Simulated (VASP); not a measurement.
Input of a VASP 6.6.1 run:

Contents of INCAR:

```
  ALGO = Fast
  EDIFF = 1E-6
  ENCUT = 520
  GGA = PS
  ISIF = 2
  ISMEAR = -1
  LASPH = T
  LCHARG = T
  LELF = T
  LREAL = F
  LVHAR = T
  LWAVE = F
  NBANDS = 12
  NELM = 100
  PREC = Accurate
  SIGMA = 0.05
```

Contents of KPOINTS:

```
k-points
0
Gamma
  12 12 12
```

The input POSCAR:

```
Cr
1.0
   -1.4844496776      1.4844496776      1.4844496776
    1.4844496776     -1.4844496776      1.4844496776
    1.4844496776      1.4844496776     -1.4844496776
Cr
1
Direct
    0.0000000000      0.0000000000      0.0000000000
```

Potentials or basis: VASP PAW PBE potentials, release 64 (Cr_pv).

Command:

```bash
$ cat potpaw_PBE.64/Cr_pv/POTCAR > POTCAR
$ mpirun -np 1 vasp_std > vasp.out
```

Task: Predict the pressure.

Result: -32.5 GPa.

Task: Predict the band gap on the k mesh.

Result: Zero (band 6 reaches 11.23 eV, above the bottom of band 7 at 8.39 eV).

Caveat: the PAW data sets were made with another functional, which shifts forces and pressure a little; the run has no spin polarisation. Spin polarisation is off, so any magnetic state and its effect on volume and gap are missing.

Cost: the PBEsol single point behind this needed 10 s (wall time) on one MPI rank of Intel Xeon Platinum 8259CL (Skylake/Cascade Lake). The host was shared, so the time is rough.
